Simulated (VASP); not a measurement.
Set up this calculation in VASP 6.6.1, as the native input.

```yaml
Task: single point
Functional: PBEsol
Potentials_or_basis: VASP PAW PBE potentials, release 64 (O, Ba_sv)
Cutoff: 520 eV
k_mesh: 1 × 1 × 1, shifted
Occupations: fermi-dirac, width 0.05 eV
Spin: collinear spin
Dipole_correction: no
Further_INCAR_settings: LREAL = Auto; ALGO = Normal; EDIFF = 1e-06; NBANDS = 294; ISYM = -1
```

The structure of Ba32O31 (a cell with a defect) lies in POSCAR:

```
Ba32O31
1.0
   10.9807560000      0.0000000000      0.0000000000
    0.0000000000     10.9807560000      0.0000000000
    0.0000000000      0.0000000000     10.9807560000
O Ba
31 32
Direct
    0.2503880000      0.0002410000      0.0000640000
    0.2505600000      0.0002460000      0.4999410000
    0.2501480000      0.5000410000      0.0002300000
    0.7504430000      0.0003900000      0.0003620000
    0.7503820000      0.0001300000      0.5003660000
    0.7502130000      0.5004210000      0.0004640000
    0.7499780000      0.5001580000      0.5005280000
    0.0008290000      0.2507460000      0.0014950000
    0.9993280000      0.2504830000      0.5017680000
    0.0007380000      0.7493440000      0.0000970000
    0.0026190000      0.7476740000      0.4999010000
    0.4995190000      0.2507630000      0.0003430000
    0.4964850000      0.2529040000      0.5003710000
    0.4994310000      0.7494230000      0.9995180000
    0.4997020000      0.7499300000      0.4991180000
    0.0008600000      0.0011260000      0.2509200000
    0.0010130000      0.9999120000      0.7495940000
    0.0008680000      0.5015570000      0.2512820000
    0.0026510000      0.4998880000      0.7483010000
    0.4995580000      0.9998080000      0.2509090000
    0.4996580000      0.9991060000      0.7496550000
    0.4979310000      0.4997400000      0.2521480000
    0.4997490000      0.4986700000      0.7492250000
    0.2522080000      0.2509030000      0.2512030000
    0.2503800000      0.2528690000      0.7482240000
    0.2500000000      0.7479730000      0.2532360000
    0.2489260000      0.7500140000      0.7503710000
    0.7516150000      0.2506520000      0.2505570000
    0.7502240000      0.2505920000      0.7492920000
    0.7501120000      0.7492910000      0.2511100000
    0.7494010000      0.7493100000      0.7497670000
    0.9989430000      0.0003330000      0.0003150000
    0.9971380000      0.0003590000      0.5001960000
    0.9970670000      0.5000840000      0.0004490000
    0.9875970000      0.5007930000      0.5005990000
    0.5016850000      0.9999070000      0.0001770000
    0.5035280000      0.9998710000      0.5002840000
    0.5035320000      0.5001370000      0.0000190000
    0.5123800000      0.4993420000      0.4998870000
    0.2502640000      0.2468240000      0.0004020000
    0.2512960000      0.2378840000      0.5009100000
    0.2503030000      0.7533160000      0.0002430000
    0.2496070000      0.7625990000      0.4995420000
    0.7505570000      0.2487080000      0.0005120000
    0.7501420000      0.2468420000      0.5003380000
    0.7501820000      0.7514580000      0.0001630000
    0.7501570000      0.7532880000      0.5003910000
    0.2502470000      0.0003820000      0.2470910000
    0.2502800000      0.0000570000      0.7534730000
    0.2506930000      0.5004740000      0.2378270000
    0.2497430000      0.4993180000      0.7626980000
    0.7503020000      0.0002010000      0.2489500000
    0.7501940000      0.9999570000      0.7516300000
    0.7501310000      0.5001230000      0.2470720000
    0.7501600000      0.5001600000      0.7534890000
    0.0007710000      0.2507320000      0.2511180000
    0.0001180000      0.2501760000      0.7499350000
    0.0001250000      0.7500600000      0.2501850000
    0.0005710000      0.7501630000      0.7503760000
    0.5000410000      0.2501110000      0.2500790000
    0.5004120000      0.2501740000      0.7505780000
    0.5002230000      0.7500900000      0.2505310000
    0.4994690000      0.7494860000      0.7495750000
```

These files were run (other wordings do the same):

INCAR

```
ALGO = Normal
EDIFF = 1E-6
ENCUT = 520
GGA = PS
GGA_COMPAT = F
ISIF = 2
ISMEAR = -1
ISPIN = 2
ISYM = -1
KPAR = 1
LASPH = T
LCHARG = F
LORBIT = 11
LREAL = Auto
LWAVE = F
MAGMOM = 0 0 0 0 0 0 0 0 0 0 0 0 0 0 0 0 0 0 0 0 0 0 0 0 0 0 0 0 0 0 0 0 0 0 0.333 0 0 0 0.333 0 0.333 0 0.333 0 0 0 0 0 0 0.333 0.333 0 0 0 0 0 0 0 0 0 0 0 0
NBANDS = 294
NELM = 200
PREC = Accurate
SIGMA = 0.05
```

KPOINTS

```
explicit points
1
Reciprocal
  0.25000000   0.25000000   0.25000000 1
```

Potentials or basis: VASP PAW PBE potentials, release 64 (O, Ba_sv).

The run is started by

```sh
$ cat potpaw_PBE.64/O/POTCAR potpaw_PBE.64/Ba_sv/POTCAR > POTCAR
$ mpirun -np 4 vasp_std > vasp.out
```

It gave:

```json
{
 "Pressure": "2.0 GPa",
 "Largest force": "0.110 eV/Å",
 "Net moment": "1.31 μB per cell",
 "Site moments": "O -0.00, +0.01 (each value once); Ba +0.00, +0.01, +0.04 (each value once) μB",
 "Valence electrons inside the program's atomic spheres": "O 4.93, 4.92 (each value once); Ba 7.99, 8.00 (each value once)"
}
```

Caveat: the PAW data sets were made with another functional, which shifts forces and pressure a little.

It took 10 min on 4 MPI ranks on Intel(R) Xeon(R) Platinum 8175M CPU @ 2.50GHz (Skylake/Cascade Lake), on a shared host, peak memory 0.66 GiB a rank.
